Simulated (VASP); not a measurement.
AlBSb3P2: single point with PBE

Crystal: AlBSb3P2.

```
Al B Sb P
1.0
     4.70813    0.00000    0.12573
     0.00000    7.22017    0.00000
    -0.12835    0.00000    4.78772
Al B Sb P
1 1 3 2
Direct
  0.00000 0.29833 0.50000
  0.00000 0.00122 0.50000
  0.50000 0.10835 0.50000
  0.50000 0.65383 0.00000
  0.00000 0.68269 0.50000
  0.00000 0.08139 0.00000
  0.50000 0.00587 0.00000
```

The cell was generated, and may not be a known phase.

| Property | Result |
| --- | --- |
| Program | VASP 6.6.1 |
| Task | single point |
| Functional | PBE |
| Potentials or basis | VASP PAW PBE potentials, release 64 (Al, B, Sb, P) |
| Cutoff | 500 eV |
| k mesh | 3 × 3 × 3 |
| Occupations | gaussian, width 0.2 eV |
| Spin | no spin polarisation |
| Dipole correction | no |
| Further INCAR settings | ALGO = Normal; EDIFF = 1e-06; NBANDS = 24 |

```
Pressure               : 0.3 GPa
Largest force          : 0.028 eV/Å
Band gap on the k mesh : zero (an odd number of electrons rules out a gap without spin polarisation)
```

Forces in eV/Å, atoms in the order of the input:
```
Al   0.000  0.015  0.000
B    0.000 -0.012  0.000
Sb   0.000 -0.012  0.000
Sb   0.000 -0.008  0.000
Sb   0.000  0.008  0.000
P    0.000 -0.019  0.000
P    0.000  0.028  0.000
```

Stress tensor (GPa, compression positive):
```
0.15 0.00 0.01
0.00 0.84 0.00
0.01 0.00 0.02
```

Levels at points of the mesh, in eV from the Fermi level:
```csv
k point,band 12,band 13,band 14,band 15,band 16,band 17,band 18,band 19
"(0.00, 0.00, 0.00)",-2.24,-2.14,-1.24,-0.80,-0.49,0.60,1.18,1.25
```

It took 41 s on 1 thread of Intel(R) Xeon(R) Processor (Emerald Rapids), on a shared host, peak memory 0.26 GiB.

Caveat: the k points lie up to 0.44 Å⁻¹ apart, too coarse for converged energies and pressures of a metal; spin-orbit coupling is left out, which moves the levels of the heavy elements; an odd number of electrons without spin polarisation forces a metal; a magnetic or distorted state may lie lower.
